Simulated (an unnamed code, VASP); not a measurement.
# N: VASP beside the unnamed code

```
CELL_PARAMETERS angstrom
2.51233 0.00000 0.00000
-1.25617 2.17574 0.00000
0.00000 0.00000 4.06998
ATOMIC_POSITIONS crystal
N 0.33333 0.66667 0.25000
N 0.66667 0.33333 0.75000
```

Alike in both runs: task relaxation of cell and atoms; functional PBE; k mesh 19 × 19 × 10; occupations fermi-dirac, width 0.05 eV; no spin polarisation.

```csv
,VASP,unnamed code
version,VASP 6.6.1,unnamed code
potentials or method,"VASP PAW PBE potentials, release 64 (N)","PAW with the unnamed code's earlier generated frozen-core files (soft_1), scalar-relativistic"
plane-wave cutoff (eV),600,420
valence electrons in the cell,10,10
```

The unnamed code gave:

| Property | Result |
| --- | --- |
| relaxed volume (Å³/atom) | 12.17 |
| relaxed cell length with the largest relative difference (Å) | 7.659 |

**Question.** Estimate VASP's values.

**Answer.** Relaxed volume (Å³/atom): 8.73; relaxed cell length with the largest relative difference (Å): 5.469.

One of these differences is far larger than is usual between the two programs; its cause wasn't traced.

Noted on VASP's run: the volume moved by over 15 %.

How long it took:

- unnamed code: 119 s of wall time on 1 thread of an Arm Neoverse V1, started by `dft run input.yaml --threads 1 --pin off --max-ram 2048MiB --backend cpu --events-out ev --progress --plain --runs-dir out`.

Each run was timed once on a shared host, so it is rough. The unnamed code's time covers its whole relaxation, of 48 steps. The unnamed code was a development build.
